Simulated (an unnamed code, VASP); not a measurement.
One calculation of WC, two programs

```
W C
1.0
     0.00000    5.43083    4.62682
     2.59335    0.00000    4.62682
     2.59335    5.43083    0.00000
W C
4 4
Direct
  0.13661 0.36339 0.13661
  0.63661 0.86339 0.63661
  0.36339 0.13661 0.36339
  0.86339 0.63661 0.86339
  0.15017 0.00994 0.99006
  0.00994 0.15017 0.84983
  0.99006 0.84983 0.15017
  0.84983 0.99006 0.00994
```

Alike in both runs: functional PBE; k mesh 4 × 4 × 4; occupations gaussian, width 0.1 eV; no spin polarisation.

The unnamed code relaxed the structure, and its values are those at the end. VASP's run is a single point on that final structure, the one shown.

```csv
,VASP,unnamed code
version,VASP 6.6.1,unnamed code
potentials or method,"VASP PAW PBE potentials, release 64 (W_sv, C), cutoff 520 eV","scalar-relativistic, plane waves, PAW"
valence electrons in the cell,72,72
```

|  | VASP | unnamed code | unnamed code less VASP |
| --- | --- | --- | --- |
| gap on the k mesh at the Fermi level (eV) | none | none | - |
| pressure (GPa) | 0.5 | -0.1 | -0.57 |
| rms of the force components (eV/Å) | 0.036 | 0.013 | -0.0234 |

A gap of «none» marks a metal or a gap that the smearing closes.

The k mesh is coarse, so the values compare programs but aren't converged. Neither program's run includes spin-orbit coupling.

Run times:

|  | unnamed code | VASP |
| --- | --- | --- |
| wall time | 6.8 min | not given |
| run on | 1 thread | 1 core |
| processor | not recorded | Intel Xeon Platinum 8259CL (Skylake/Cascade Lake) |
| launch command | `dft run input.yaml --threads 1 --pin off --max-ram 2560MiB --backend cpu --events-out ev --progress --plain --runs-dir out` | `mpirun -np 1 vasp_std > vasp.out` |

Each time is that of a single run on a shared host, so it is rough. The unnamed code's time covers its whole relaxation, of 25 steps. The unnamed code was a development build.
